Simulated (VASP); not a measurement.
# H (P6_3/mmc) in VASP: further runs

The runs below take H through single point, with PBE.

Everything below comes from runs of VASP 6.6.1. Logs are shortened: lines on timing, memory, paths and dates and some standing lists are left out, and cuts for length are marked.

## Step 1: The cell of the first run

Symmetry: P6_3/mmc, No. 194, hexagonal system. The conventional cell has a = 5.699 Å, b = 5.699 Å, c = 4.495 Å, α = 90.00°, β = 90.00°, γ = 120.00°. H (site symmetry -6m2) has 8 H at 3.98 to 4.49 Å within 5.2 Å.

## Step 2: Single point, PBE, collinear spin

The input, INCAR:

```
  PREC = Accurate
  ENCUT = 520
  EDIFF = 1E-6
  ISMEAR = 0
  SIGMA = 0.05
  LREAL = False
  LASPH = True
  NELM = 150
  ALGO = Normal
  ISIF = 2
  LWAVE = False
  LCHARG = False
  ISPIN = 2
  MAGMOM = 1.05 1.05
  LORBIT = 11
  GGA = PE
  NBANDS = 12
```

The input, KPOINTS:

```
Automatic mesh
0
Gamma
  6 6 6
```

The input, POSCAR:

```
H
1.0
    5.6985316262      0.0000000000      0.0000000000
   -2.8492658131      4.9350731526      0.0000000000
    0.0000000000      0.0000000000      4.4946000000
H
2
Direct
    0.3333333333      0.6666666667      0.2500000000
    0.6666666667      0.3333333333      0.7500000000
```

Potentials or basis: VASP PAW PBE potentials, release 64 (H).

Started as:

```
$ cat potpaw_PBE.64/H/POTCAR > POTCAR
$ mpirun -np 1 vasp_std > vasp.out
```

OUTCAR:

```text
PREC = Accurate
   ENCUT = 520
   EDIFF = 1E-6
   ISMEAR = 0
   LREAL = False
   LASPH = True
   NELM = 150
   ISIF = 2
   ISPIN = 2
   LORBIT = 11
   GGA = PE

 ion  position               nearest neighbor table
   1  0.333  0.667  0.250-
   2  0.667  0.333  0.750-

  LATTYP: Found a hexagonal cell.
 ALAT       =     5.6985316262
 C/A-ratio  =     0.7887295000

  Lattice vectors:

 A1 = (   5.6985316262,   0.0000000000,   0.0000000000)
 A2 = (  -2.8492658131,   4.9350731526,   0.0000000000)
 A3 = (   0.0000000000,   0.0000000000,   4.4946000000)

Analysis of symmetry for initial positions (statically):
=====================================================================
 Subroutine PRICEL returns:
 Original cell was already a primitive cell.

 Routine SETGRP: Setting up the symmetry group for a
 hexagonal supercell.

 Subroutine GETGRP returns: Found 24 space group operations
 (whereof 12 operations were pure point group operations)
 out of a pool of 24 trial point group operations.

The static configuration has the point symmetry D_3d.
 The point group associated with its full space group is D_6h.

Analysis of symmetry for dynamics (positions and initial velocities):
=====================================================================
 Subroutine PRICEL returns:
 Original cell was already a primitive cell.

 Routine SETGRP: Setting up the symmetry group for a
 hexagonal supercell.

 Subroutine GETGRP returns: Found 24 space group operations
 (whereof 12 operations were pure point group operations)
 out of a pool of 24 trial point group operations.

The dynamic configuration has the point symmetry D_3d.
 The point group associated with its full space group is D_6h.

Analysis of structural, dynamic, and magnetic symmetry:
=====================================================================
 Subroutine PRICEL returns:
 Original cell was already a primitive cell.

 Routine SETGRP: Setting up the symmetry group for a
 hexagonal supercell.

 Subroutine GETGRP returns: Found 24 space group operations
 (whereof 12 operations were pure point group operations)
 out of a pool of 24 trial point group operations.

The overall configuration has the point symmetry D_3d.
 The point group associated with its full space group is D_6h.

 Subroutine INISYM returns: Found 24 space group operations
 (whereof 12 operations are pure point group operations),
 and found     1 'primitive' translations

----------------------------------------------------------------------------------------

                                     Primitive cell

  volume of cell :     126.4002

  direct lattice vectors                    reciprocal lattice vectors
     5.698531626  0.000000000  0.000000000     0.175483803  0.101315621  0.000000000
    -2.849265813  4.935073153  0.000000000     0.000000000  0.202631242  0.000000000
     0.000000000  0.000000000  4.494600000     0.000000000  0.000000000  0.222489209

  length of vectors
     5.698531626  5.698531626  4.494600000     0.202631242  0.202631242  0.222489209

  position of ions in fractional coordinates (direct lattice)
     0.333333333  0.666666667  0.250000000
     0.666666667  0.333333333  0.750000000

  ion indices of the primitive-cell ions
   primitive index   ion index
                 1           1
                 2           2

----------------------------------------------------------------------------------------

 KPOINTS: Automatic mesh

Automatic generation of k-mesh.
 Grid dimensions read from file:
 generate k-points for:    6    6    6

 Generating k-lattice:

  Cartesian coordinates                     Fractional coordinates (reciprocal lattice)
     0.029247300  0.016885937  0.000000000     0.166666667  0.000000000  0.000000000
     0.000000000  0.033771874  0.000000000     0.000000000  0.166666667  0.000000000
     0.000000000  0.000000000  0.037081535     0.000000000  0.000000000  0.166666667

  Length of vectors
     0.033771874  0.033771874  0.037081535

  Shift w.r.t. Gamma in fractional coordinates (k-lattice)
     0.000000000  0.000000000  0.000000000

 Subroutine IBZKPT returns following result:
 ===========================================

 Found     28 irreducible k-points:

 Following reciprocal coordinates:
            Coordinates               Weight
  0.000000  0.000000  0.000000      1.000000
  0.166667  0.000000  0.000000      6.000000
  0.333333  0.000000  0.000000      6.000000
  0.500000  0.000000  0.000000      3.000000
  0.166667  0.166667  0.000000      6.000000
  0.333333  0.166667  0.000000     12.000000
[... 16 lines left out ...]
  0.166667  0.000000  0.500000      6.000000
  0.333333  0.000000  0.500000      6.000000
 [... further k-points ...]
   k-points           NKPTS =     28   k-points in BZ     NKDIM =     28   number of bands    NBANDS=     12
   number of dos      NEDOS =    301   number of ions     NIONS =      2
   total plane-waves  NPLWV =  63504
   dimension x,y,z NGX =    42 NGY =   42 NGZ =   36
   dimension x,y,z NGXF=    84 NGYF=   84 NGZF=   72
   ions per type =               2
   NGX,Y,Z   is equivalent  to a cutoff of  12.25, 12.25, 13.32 a.u.
   NGXF,Y,Z  is equivalent  to a cutoff of  24.51, 24.51, 26.63 a.u.
 SYSTEM =  unknown system
   PREC   = accura    normal or accurate (medium, high low for compatibility)
   ISTART =      0    job   : 0-new  1-cont  2-samecut
   ICHARG =      2    charge: 1-file 2-atom 10-const
   ISPIN  =      2    spin polarized calculation?
   LNONCOLLINEAR =      F non collinear calculations
   LSORBIT =      F    spin-orbit coupling
   LASPH  =      T    aspherical Exc in radial PAW
   ENCUT  =  520.0 eV  38.22 Ry    6.18 a.u.  10.60 10.60  8.36*2*pi/ulx,y,z
   NELM   =    150;   NELMIN=  2; NELMDL= -5     # of ELM steps
   EDIFF  = 0.1E-05   stopping-criterion for ELM
   LREAL  =      F    real-space projection
   EDIFFG = 0.1E-04   stopping-criterion for IOM
   NSW    =      0    number of steps for IOM
   IBRION =     -1    ionic relax: 0-MD 1-quasi-New 2-CG
   NFREE  =      0    steps in history (QN), initial steepest desc. (CG)
   ISIF   =      2    stress and relaxation
   ISYM   =      2    0-nonsym 1-usesym 2-fastsym
   POTIM  = 0.5000    time-step for ionic-motion
   TEBEG  =    0.0;   TEEND  =   0.0 temperature during run
   PSTRESS=    0.0 pullay stress
[... 17 lines left out ...]
   IVDW    =     0    specifies the selected vdW correction
   LEPSILON=     F    determine dielectric tensor
   LRPA    =     F    only Hartree local field effects (RPA)
 spin polarized calculation
 Gauss-broadening in eV      SIGMA  =   0.05
  energy-cutoff  :      520.00
  volume of cell :      126.40
 maximum number of plane-waves:      3461
   NGX = 21   NGY = 21   NGZ = 17

 number of electron       2.0000000 magnetization       2.0000000

 Free energy of the ion-electron system (eV)
  ---------------------------------------------------
  ext. energy  EPLUGINS =         0.00000000
  ---------------------------------------------------
  free energy    TOTEN  =        -2.24122303 eV

  energy without entropy =       -2.24122303  energy(sigma->0) =       -2.24122303

 E-fermi :  -6.6790     XC(G=0):   0.1752

 val. band max:       -6.8774471467   @ k =   0.0000   0.0000   0.0000
 cond. band min:      -0.0365063134   @ k =   0.3333   0.3333   0.0000
 fundamental gap:      6.8409408333
 Fermi energy:        -6.6789544413

 spin component 1

 k-point     1 :       0.0000    0.0000    0.0000
  band No.  band energies     occupation
      1      -7.6560      1.00000
      2      -6.8774      1.00000
      3       0.6956      0.00000
      4       2.7724      0.00000
      5       2.7724      0.00000
      6       3.6782      0.00000
      7       3.6782      0.00000
      8       4.0075      0.00000
      9       4.9893      0.00000
     10       6.0612      0.00000
     11       8.0736      0.00000
     12       9.7123      0.00000

 k-point     2 :       0.1667    0.0000    0.0000
  band No.  band energies     occupation
      1      -7.6064      1.00000
      2      -6.9204      1.00000
      3       0.5575      0.00000
      4       2.2801      0.00000
      5       2.2926      0.00000
      6       4.1492      0.00000
      7       4.1594      0.00000
      8       4.4724      0.00000
      9       5.4432      0.00000
     10       6.3433      0.00000
     11       7.5328      0.00000
     12       8.9125      0.00000
[... 301 lines left out ...]
 k-point    23 :       0.1667    0.0000    0.5000
  band No.  band energies     occupation
      1      -7.1615      1.00000
      2      -7.1615      1.00000
      3       0.8944      0.00000
      4       0.8944      0.00000
      5       3.9414      0.00000
      6       3.9414      0.00000
      7       4.0151      0.00000
      8       4.0151      0.00000
      9       5.2403      0.00000
     10       5.2403      0.00000
     11       6.6294      0.00000
     12       6.6294      0.00000

 k-point    24 :       0.3333    0.0000    0.5000
  band No.  band energies     occupation
      1      -7.1415      1.00000
      2      -7.1415      1.00000
      3       0.8196      0.00000
      4       0.8196      0.00000
      5       3.1299      0.00000
      6       3.1299      0.00000
      7       3.6154      0.00000
      8       3.6154      0.00000
      9       5.9925      0.00000
     10       5.9925      0.00000
     11       8.0294      0.00000
     12       8.0294      0.00000

 [... further k-points ...]

 spin component 2

 k-point     1 :       0.0000    0.0000    0.0000
  band No.  band energies     occupation
      1       2.3021      0.00000
      2       7.6558      0.00000
      3       7.6559      0.00000
      4       8.7300      0.00000
      5       9.0750      0.00000
      6       9.3073      0.00000
      7       9.3075      0.00000
      8       9.6943      0.00000
      9      11.8485      0.00000
     10      15.2086      0.00000
     11      15.2103      0.00000
     12      15.6648      0.00000

 k-point     2 :       0.1667    0.0000    0.0000
  band No.  band energies     occupation
      1       2.4368      0.00000
      2       6.5844      0.00000
      3       7.3325      0.00000
      4       8.4980      0.00000
      5       9.5735      0.00000
      6       9.8313      0.00000
      7       9.9612      0.00000
      8      10.2472      0.00000
      9      12.3774      0.00000
     10      13.9898      0.00000
     11      14.5278      0.00000
     12      14.8440      0.00000
[... 301 lines left out ...]
 k-point    23 :       0.1667    0.0000    0.5000
  band No.  band energies     occupation
      1       4.2659      0.00000
      2       4.2659      0.00000
      3       8.3141      0.00000
      4       8.3141      0.00000
      5       9.1620      0.00000
      6       9.1620      0.00000
      7      10.6115      0.00000
      8      10.6115      0.00000
      9      11.8879      0.00000
     10      11.8879      0.00000
     11      11.9076      0.00000
     12      11.9076      0.00000

 k-point    24 :       0.3333    0.0000    0.5000
  band No.  band energies     occupation
      1       4.6281      0.00000
      2       4.6281      0.00000
      3       7.1105      0.00000
      4       7.1105      0.00000
      5       8.7798      0.00000
      6       8.7798      0.00000
      7      10.3353      0.00000
      8      10.3353      0.00000
      9      13.2676      0.00000
     10      13.2676      0.00000
     11      13.6504      0.00000
     12      13.6504      0.00000

 [... further k-points ...]

------------------------ aborting loop because EDIFF is reached ----------------------------------------

  FORCE on cell =-STRESS in cart. coord.  units (eV):
  Direction    XX          YY          ZZ          XY          YZ          ZX
  --------------------------------------------------------------------------------------
  -------------------------------------------------------------------------------------
  Total       -0.0071984     -0.0071984     -0.0036790      0.0000000     -0.0000000      0.0000000
  in kB       -0.0912422     -0.0912422     -0.0466324      0.0000000     -0.0000000      0.0000000
  external PRESSURE =      -0.0763723 kB  Pullay stress =       0.0000000 kB

 VOLUME and BASIS-vectors are now :
 -----------------------------------------------------------------------------
  energy-cutoff  :      520.00
  volume of cell :      126.40
      direct lattice vectors                 reciprocal lattice vectors
     5.698531626  0.000000000  0.000000000     0.175483803  0.101315621  0.000000000
    -2.849265813  4.935073153  0.000000000     0.000000000  0.202631242  0.000000000
     0.000000000  0.000000000  4.494600000     0.000000000  0.000000000  0.222489209

 POSITION                                       TOTAL-FORCE (eV/Angst)
 -----------------------------------------------------------------------------------
     -0.00000      3.29005      1.12365         0.000000     -0.000000      0.000000
      2.84927      1.64502      3.37095        -0.000000      0.000000     -0.000000
 -----------------------------------------------------------------------------------
    total drift:                               -0.000000     -0.000000     -0.000000

  FREE ENERGIE OF THE ION-ELECTRON SYSTEM (eV)
  ---------------------------------------------------
  free  energy   TOTEN  =        -2.2412230290 eV

  energy  without entropy=       -2.2412230290  energy(sigma->0) =       -2.24122303

 total charge

# of ion       s       p       d       tot
------------------------------------------
    1        0.380   0.000   0.000   0.380
    2        0.380   0.000   0.000   0.380
--------------------------------------------------
tot          0.760   0.000   0.000   0.760

 magnetization (x)

# of ion       s       p       d       tot
------------------------------------------
    1        0.380   0.000   0.000   0.380
    2        0.380   0.000   0.000   0.380
--------------------------------------------------
tot          0.760   0.000   0.000   0.760
```

It took 67 s on 1 thread of AMD EPYC 9755, shared host; peak memory 0.26 GiB.

Results:

```yaml
Free_energy: -2.2412 eV
Pressure: 0.0 GPa
Band_gap_on_the_k_mesh: 6.84 eV (least direct gap 7.19 eV)
Net_moment: 2.00 μB per cell
Site_moments: H +0.38 μB
Valence_electrons_inside_the_program's_atomic_spheres: H 0.38
```

Caveat: the nearest neighbours stand farther apart than a usual bond. A k mesh can miss the band edges.

## Step 3: Single point, PBE, collinear spin

This run uses another cell than the first one, of 63.74 Å³/atom.

The input, INCAR:

```
SYSTEM = H
PREC     = Accurate       ! precision mode
ENCUT    = 520            ! plane-wave cutoff, eV
EDIFF    = 1E-6           ! SCF threshold, eV
ISMEAR   = 0              ! smearing method
SIGMA    = 0.05           ! smearing width, eV
LREAL    = .False.        ! projectors in reciprocal space
LASPH    = .True.         ! aspherical terms in the spheres
NELM     = 150            ! most SCF steps
ALGO     = Normal         ! electronic algorithm
ISIF     = 2              ! what is computed and relaxed
LWAVE    = .False.        ! write WAVECAR
LCHARG   = .False.        ! write CHGCAR
ISPIN    = 2              ! spin polarisation
MAGMOM   = 1.05 1.05      ! initial moments
LORBIT   = 11             ! projections on sites
GGA      = PE             ! functional
NBANDS   = 12             ! bands
```

The input, KPOINTS:

```
regular mesh
0
Gamma
  6 6 6
  0 0 0
```

The input, POSCAR:

```
H
1.0
    5.9645000000      0.0000000000      0.0000000000
   -2.9822500000      5.1654085209      0.0000000000
    0.0000000000      0.0000000000      4.1379000000
H
2
Direct
    0.3333333333      0.6666666667      0.2500000000
    0.6666666667      0.3333333333      0.7500000000
```

Potentials or basis: VASP PAW PBE potentials, release 64 (H).

Started as:

```
$ cat potpaw_PBE.64/H/POTCAR > POTCAR
$ mpirun -np 1 vasp_std > vasp.out
```

It took 82 s on 1 thread of AMD EPYC 9755, shared host; peak memory 0.28 GiB.

It converged, with:

```
Free energy                                           : -2.2410 eV
Pressure                                              : 0.0 GPa
Band gap on the k mesh                                : 6.79 eV (least direct gap 7.15 eV)
Net moment                                            : 2.00 μB per cell
Site moments                                          : H +0.38 μB
Valence electrons inside the program's atomic spheres : H 0.38
```

Levels at points of the mesh, in eV from the valence-band top:
Spin up:
```tsv
k point	band 1	band 2	band 3	band 4	band 5
(0.00, 0.00, 0.00)	-0.73	0.00	7.58	9.28	9.28
(0.50, 0.00, 0.00)	-0.48	-0.25	6.94	8.30	8.83
(0.00, 0.00, 0.50)	-0.18	-0.18	7.97	7.97	11.20
(0.50, 0.00, 0.50)	-0.16	-0.16	7.88	7.88	9.81
```
Spin down:
```csv
k point,band 1,band 2,band 3,band 4,band 5
"(0.00, 0.00, 0.00)",9.16,13.97,13.97,15.34,15.68
"(0.50, 0.00, 0.00)",9.79,11.61,13.24,14.71,18.48
"(0.00, 0.00, 0.50)",11.33,11.33,16.13,16.13,16.13
"(0.50, 0.00, 0.50)",11.97,11.97,13.69,13.69,15.42
```

Caveat: the nearest neighbours stand farther apart than a usual bond.

## Step 4: Single point, PBE, collinear spin

This run uses another cell than the first one, of 64.08 Å³/atom.

The input, INCAR:

```
PREC = Accurate
ENCUT = 520
EDIFF = 1E-6
ISMEAR = 0
SIGMA = 0.05
LREAL = F
LASPH = T
NELM = 150
ALGO = Normal
ISIF = 2
LWAVE = F
LCHARG = F
ISPIN = 2
MAGMOM = 1.05 1.05
LORBIT = 11
GGA = PE
NBANDS = 12
```

The input, KPOINTS:

```
Automatic mesh
0
Gamma
  6 6 6
```

The input, POSCAR:

```
H
1.0
    5.8315000000      0.0000000000      0.0000000000
   -2.9157500000      5.0502271422      0.0000000000
    0.0000000000      0.0000000000      4.3519000000
H
2
Direct
    0.3333333333      0.6666666667      0.2500000000
    0.6666666667      0.3333333333      0.7500000000
```

Started as:

```
$ cat potpaw_PBE.64/H/POTCAR > POTCAR
$ mpirun -np 1 vasp_std > vasp.out
```

It took 85 s on 1 thread of AMD EPYC 9755, shared host; peak memory 0.28 GiB.

Results (log left out):

* Free energy: -2.2413 eV
* Pressure: 0.0 GPa
* Band gap on the k mesh: 6.82 eV (least direct gap 7.16 eV)
* Net moment: 2.00 μB per cell
* Site moments: H +0.38 μB
* Valence electrons inside the program's atomic spheres: H 0.38

Levels at points of the mesh, in eV from the valence-band top:
Spin up:
| k point | band 1 | band 2 | band 3 | band 4 | band 5 |
| --- | --- | --- | --- | --- | --- |
| (0.00, 0.00, 0.00) | -0.75 | 0.00 | 7.56 | 9.47 | 9.47 |
| (0.50, 0.00, 0.00) | -0.49 | -0.25 | 6.95 | 8.42 | 8.79 |
| (0.00, 0.00, 0.50) | -0.25 | -0.25 | 7.87 | 7.87 | 11.17 |
| (0.50, 0.00, 0.50) | -0.21 | -0.21 | 7.75 | 7.75 | 9.71 |
Spin down:
```csv
k point,band 1,band 2,band 3,band 4,band 5
"(0.00, 0.00, 0.00)",9.14,14.22,14.22,15.41,15.87
"(0.50, 0.00, 0.00)",9.85,11.60,13.42,14.69,17.73
"(0.00, 0.00, 0.50)",11.10,11.10,16.16,16.16,16.16
"(0.50, 0.00, 0.50)",11.82,11.82,13.46,13.46,15.39
```

Caveat: the nearest neighbours stand farther apart than a usual bond.

## Step 5: The runs side by side

```tsv
cell	gap on the mesh (eV)	pressure (GPa)	moment (μB)
a = 5.699, b = 5.699, c = 4.495 Å, angles 90.0, 90.0, 120.0°, 2 atoms	6.84	0.0	2.00
a = 5.965, b = 5.965, c = 4.138 Å, angles 90.0, 90.0, 120.0°, 2 atoms	6.79	0.0	2.00
a = 5.832, b = 5.832, c = 4.352 Å, angles 90.0, 90.0, 120.0°, 2 atoms	6.82	0.0	2.00
```

Alike in all rows: task single point; level PBE; potentials or basis VASP PAW PBE potentials, release 64 (H); spin collinear; k mesh 6 × 6 × 6; cutoff (eV) 520; smearing gaussian 0.05 eV.

Caveats: the nearest neighbours stand farther apart than a usual bond.

Total energies depend on the potentials used, so only differences within one code and one set of settings carry meaning.
